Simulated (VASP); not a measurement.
# CmP (P-6m2) in VASP: single point with LDA+U

Aim: the single point of CmP with LDA+U.

Program: VASP 6.6.1. These are calculated values, not measurements. Logs are shortened: lines on timing, memory, paths and dates and some standing lists are left out, and cuts for length are marked.

## 1. The cell of the first run

Symmetry: P-6m2, No. 187, hexagonal system. The conventional cell has a = 3.840 Å, b = 3.840 Å, c = 3.526 Å, α = 90.00°, β = 90.00°, γ = 120.00°. Within 3.9 Å of Cm (site symmetry -6m2) lie 6 P at 2.83 Å and 8 Cm at 3.53 to 3.84 Å. Within 3.9 Å of P (site symmetry -6m2) lie 6 Cm at 2.83 Å and 8 P at 3.53 to 3.84 Å.

## 2. Single point, LDA+U, collinear spin

INCAR reads:

```
ALGO     = Normal         # electronic algorithm
EDIFF    = 1E-6           # SCF threshold, eV
ENCUT    = 500            # plane-wave cutoff, eV
GGA_COMPAT= False        
ISIF     = 2              # what is computed and relaxed
ISMEAR   = 0              # smearing method
ISPIN    = 2              # spin polarisation
LASPH    = True           # aspherical terms in the spheres
LCHARG   = True           # write CHGCAR
LDAU     = True           # DFT+U
LDAUJ    = 0 0          
LDAUL    = 3 -1           # shell
LDAUPRINT= 1            
LDAUTYPE = 2            
LDAUU    = 6 0            # U, eV
LELF     = True           # ELF
LMAXMIX  = 6              # l up to which the mixer works
LORBIT   = 11             # projections on sites
LREAL    = False          # projectors in reciprocal space
LVHAR    = True         
LWAVE    = False          # write WAVECAR
MAGMOM   = 7 0            # initial moments
NBANDS   = 22             # bands
NELM     = 200            # most SCF steps
PREC     = Accurate       # precision mode
SIGMA    = 0.05           # smearing width, eV
```

KPOINTS reads:

```
k-points
0
Gamma
  10 10 10
```

POSCAR reads:

```
CmP
1.0
    3.8400027248      0.0000000000      0.0000000000
   -1.9200013624      3.3255399103      0.0000000000
    0.0000000000      0.0000000000      3.5260839329
Cm P
1 1
Direct
    0.0000000000      0.0000000000      0.0000000000
    0.6666666667      0.3333333333      0.5000000000
```

Potentials or basis: VASP PAW LDA potentials, release 64 (Cm, P).

Started as:

```console
cat potpaw_LDA.64/Cm/POTCAR potpaw_LDA.64/P/POTCAR > POTCAR
mpirun -np 1 vasp_std > vasp.out
```

OUTCAR:

```text
EDIFF = 1E-6
   ENCUT = 500
   ISIF = 2
   ISMEAR = 0
   ISPIN = 2
   LASPH = True
   LORBIT = 11
   LREAL = False
   NELM = 200
   PREC = Accurate

 ion  position               nearest neighbor table
   1  0.000  0.000  0.000-   2 2.83   2 2.83   2 2.83   2 2.83   2 2.83   2 2.83
   2  0.667  0.333  0.500-   1 2.83   1 2.83   1 2.83   1 2.83   1 2.83   1 2.83

  LATTYP: Found a hexagonal cell.
 ALAT       =     3.8400027248
 C/A-ratio  =     0.9182503726

  Lattice vectors:

 A1 = (   3.8400027248,   0.0000000000,   0.0000000000)
 A2 = (  -1.9200013624,   3.3255399103,   0.0000000000)
 A3 = (   0.0000000000,   0.0000000000,   3.5260839329)

Analysis of symmetry for initial positions (statically):
=====================================================================
 Subroutine PRICEL returns:
 Original cell was already a primitive cell.

 Routine SETGRP: Setting up the symmetry group for a
 hexagonal supercell.

 Subroutine GETGRP returns: Found 12 space group operations
 (whereof 12 operations were pure point group operations)
 out of a pool of 24 trial point group operations.

The static configuration has the point symmetry D_3h.

Analysis of symmetry for dynamics (positions and initial velocities):
=====================================================================
 Subroutine PRICEL returns:
 Original cell was already a primitive cell.

 Routine SETGRP: Setting up the symmetry group for a
 hexagonal supercell.

 Subroutine GETGRP returns: Found 12 space group operations
 (whereof 12 operations were pure point group operations)
 out of a pool of 24 trial point group operations.

The dynamic configuration has the point symmetry D_3h.

Analysis of structural, dynamic, and magnetic symmetry:
=====================================================================
[... 187 lines left out ...]
  o =  0.9909  v =  0.0000 -0.0000 -0.0000  0.0000  0.0000 -0.0000 -1.0000  0.0000  0.0000  0.0000  0.0000  0.0000  0.0000  0.0000      0.0000  0.0000  0.0000  0.0000  0.0000  0.0000  0.0000  0.0000  0.0000  0.0000  0.0000  0.0000  0.0000  0.0000
  o =  0.9916  v =  1.0000  0.0000 -0.0000 -0.0000  0.0000  0.0000  0.0000  0.0000  0.0000  0.0000  0.0000  0.0000  0.0000  0.0000      0.0000  0.0000  0.0000  0.0000  0.0000  0.0000  0.0000  0.0000  0.0000  0.0000  0.0000  0.0000  0.0000  0.0000
  o =  0.9923  v =  0.0000  0.0000  0.0000  0.0000 -1.0000  0.0000 -0.0000  0.0000  0.0000  0.0000  0.0000  0.0000  0.0000  0.0000      0.0000  0.0000  0.0000  0.0000  0.0000  0.0000  0.0000  0.0000  0.0000  0.0000  0.0000  0.0000  0.0000  0.0000
  o =  0.9923  v =  0.0000  0.0000  1.0000  0.0000  0.0000  0.0000 -0.0000  0.0000  0.0000  0.0000  0.0000  0.0000  0.0000  0.0000      0.0000  0.0000  0.0000  0.0000  0.0000  0.0000  0.0000  0.0000  0.0000  0.0000  0.0000  0.0000  0.0000  0.0000
  o =  0.9959  v = -0.0000  0.1947 -0.0000  0.0000  0.0000  0.9809 -0.0000  0.0000  0.0000  0.0000  0.0000  0.0000  0.0000  0.0000      0.0000  0.0000  0.0000  0.0000  0.0000  0.0000  0.0000  0.0000  0.0000  0.0000  0.0000  0.0000  0.0000  0.0000
  o =  0.9959  v =  0.0000 -0.9809  0.0000  0.0000  0.0000  0.1947  0.0000  0.0000  0.0000  0.0000  0.0000  0.0000  0.0000  0.0000      0.0000  0.0000  0.0000  0.0000  0.0000  0.0000  0.0000  0.0000  0.0000  0.0000  0.0000  0.0000  0.0000  0.0000

 number of electron      23.0000002 magnetization       7.0355863

 Free energy of the ion-electron system (eV)
  ---------------------------------------------------
  ext. energy  EPLUGINS =         0.00000000
  ---------------------------------------------------
  free energy    TOTEN  =       -25.49801610 eV

  energy without entropy =      -25.49783069  energy(sigma->0) =      -25.49792339

 E-fermi :   8.5659     XC(G=0): -11.1902

 val. band max:        8.5216720504   @ k =   0.2000   0.1000   0.0000
 cond. band min:       8.5997343748   @ k =   0.5000   0.0000   0.1000
 fundamental gap:      0.0780623243
 Fermi energy:         8.5658682164

 spin component 1

 k-point     1 :       0.0000    0.0000    0.0000
  band No.  band energies     occupation
      1     -42.4855      1.00000
      2     -12.4418      1.00000
      3     -12.4418      1.00000
      4     -12.2439      1.00000
      5      -2.2284      1.00000
      6       3.2200      1.00000
[... 1193 lines left out ...]
     21      17.7019      0.00000
     22      18.7303      0.00000

 [... further k-points ...]

------------------------ aborting loop because EDIFF is reached ----------------------------------------

  FORCE on cell =-STRESS in cart. coord.  units (eV):
  Direction    XX          YY          ZZ          XY          YZ          ZX
  --------------------------------------------------------------------------------------
  -------------------------------------------------------------------------------------
  Total        1.0713822      1.0713822      1.1605116      0.0000000     -0.0000000      0.0000000
  in kB       38.1213861     38.1213861     41.2927417      0.0000000     -0.0000000      0.0000000
  external PRESSURE =      39.1785046 kB  Pullay stress =       0.0000000 kB

 VOLUME and BASIS-vectors are now :
 -----------------------------------------------------------------------------
  energy-cutoff  :      500.00
  volume of cell :       45.03
      direct lattice vectors                 reciprocal lattice vectors
     3.840002725  0.000000000  0.000000000     0.260416482  0.150351526  0.000000000
    -1.920001362  3.325539910  0.000000000     0.000000000  0.300703052  0.000000000
     0.000000000  0.000000000  3.526083933     0.000000000  0.000000000  0.283600736

 POSITION                                       TOTAL-FORCE (eV/Angst)
 -----------------------------------------------------------------------------------
      0.00000      0.00000      0.00000        -0.000000      0.000000      0.000000
      1.92000      1.10851      1.76304         0.000000     -0.000000      0.000000
 -----------------------------------------------------------------------------------
    total drift:                               -0.000000      0.000000      0.000000

  FREE ENERGIE OF THE ION-ELECTRON SYSTEM (eV)
  ---------------------------------------------------
  free  energy   TOTEN  =       -25.4980161019 eV

  energy  without entropy=      -25.4978306856  energy(sigma->0) =      -25.49792339

 total charge

# of ion       s       p       d       f       tot
--------------------------------------------------
    1        2.182   6.237   0.886   7.004  16.309
    2        1.037   1.557   0.000   0.000   2.594
--------------------------------------------------
tot          3.219   7.795   0.886   7.004  18.904

 magnetization (x)

# of ion       s       p       d       f       tot
--------------------------------------------------
    1        0.016  -0.141   0.146   6.855   6.876
    2       -0.012  -0.079   0.000   0.000  -0.091
--------------------------------------------------
tot          0.004  -0.219   0.146   6.855   6.785
```

Run time: 5.4 min. Hardware: 1 thread of Intel Xeon 8259CL, shared host; peak memory 0.26 GiB.

Results:

* Free energy: -25.4980 eV
* Pressure: 3.9 GPa
* Band gap on the k mesh: zero (filled and empty bands overlap)
* Net moment: 7.04 μB per cell
* Site moments: Cm +6.88; P -0.09 μB
* Valence electrons inside the program's atomic spheres: Cm 16.31; P 2.59

Levels at points of the mesh, in eV from the Fermi level:
Spin up:
```csv
k point,band 13,band 14,band 15,band 16,band 17,band 18
"(0.00, 0.00, 0.00)",-1.33,-1.33,-0.90,1.18,3.15,4.96
"(0.50, 0.00, 0.00)",-4.09,-0.78,-0.61,0.22,4.01,5.14
"(0.00, 0.00, 0.50)",-4.77,-0.46,-0.46,1.56,1.56,3.94
"(0.50, 0.00, 0.50)",-3.32,-2.06,-1.99,1.52,5.24,5.57
```
Spin down:
| k point | band 4 | band 5 | band 6 | band 7 | band 8 | band 9 | band 10 | band 11 | band 12 | band 13 |
| --- | --- | --- | --- | --- | --- | --- | --- | --- | --- | --- |
| (0.00, 0.00, 0.00) | -18.33 | -10.65 | -1.08 | -1.08 | -0.11 | 0.66 | 2.23 | 3.58 | 3.58 | 3.88 |
| (0.50, 0.00, 0.00) | -18.23 | -8.77 | -3.88 | -0.74 | -0.15 | 0.11 | 3.40 | 3.75 | 3.90 | 4.16 |
| (0.00, 0.00, 0.50) | -18.45 | -8.08 | -4.93 | -0.63 | -0.63 | 2.44 | 2.44 | 3.12 | 3.26 | 3.26 |
| (0.50, 0.00, 0.50) | -18.59 | -8.94 | -2.99 | -1.97 | -1.84 | 2.09 | 3.60 | 3.79 | 4.11 | 4.13 |

Eigenvalues of the final occupation matrices:
```
    site  spin  trace                         eigenvalues
site 1 f     1   6.95  0.99 0.99 0.99 0.99 0.99 1.00 1.00
site 1 f     2   0.08  0.01 0.01 0.01 0.01 0.01 0.02 0.02
```

Caveat: the magnetic or orbital state may not be the lowest; the cell stands under pressure; spin-orbit coupling is left out, which moves the levels of the heavy elements; the U is typed as a test and isn't derived for this compound.

The gap in the log of VASP goes by the Fermi energy; the results here count the filled bands.